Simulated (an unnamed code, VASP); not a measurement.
**BeGaTe2: VASP beside the unnamed code**

```xyz
8
Lattice="0.0000 0.0000 6.4228 3.9430 -3.9430 3.2114 3.9430 3.9430 -3.2114" Properties=species:S:1:pos:R:3 pbc="T T T"
Ga    3.9430    0.0000    4.8171
Ga    3.9430    0.0000    1.6057
Te    5.2837    1.3406    3.2114
Te    2.6024    1.3406    0.0000
Te    2.6024   -1.3406    3.2114
Te    5.2837   -1.3406    6.4228
Be    0.0000    0.0000    1.6057
Be    0.0000    0.0000    4.8171
```

Alike in both runs: task single point; functional r2SCAN; k mesh 7 × 7 × 7; no spin polarisation.

```csv
,VASP,unnamed code
version,VASP 6.6.1,unnamed code
potentials or method,"VASP PAW PBE potentials, release 64 (Ga_d, Te, Be)",PAW plane waves
plane-wave cutoff (eV),520,500
occupations,"fermi-dirac, width 0.1 eV",fermi-dirac
valence electrons in the cell,54,94
```

|  | VASP | unnamed code | unnamed code less VASP |
| --- | --- | --- | --- |
| pressure (GPa) | 6.5 | 6.5 | -0.07 |
| traceless stress, the component that is largest in VASP (GPa) | 1.57 | 1.54 | -0.038 |
| rms of the force components (eV/Å) | 0.985 | 0.976 | -0.0093 |

VASP's potentials were made for PBE, not for r2SCAN. Atom by atom the forces differ by 0.009 eV/Å (rms over components). VASP's potentials hold 54 valence electrons a cell and the unnamed code's 94, so a difference there can come from the potentials and not from the codes.

Neither program's run includes spin-orbit coupling.

Run times:

- unnamed code: 105 s of wall time on 1 thread of an Intel Xeon Platinum 8559C (Emerald Rapids), started by `dft run input.yaml --threads 1 --pin off --max-ram 2560MiB --backend cpu --events-out ev --progress --plain --runs-dir out`.

Each time is that of a single run on a host shared with other jobs, which can slow it. A run may also have computed things that aren't shown. The unnamed code was a development build. These times show the scale of the cost.
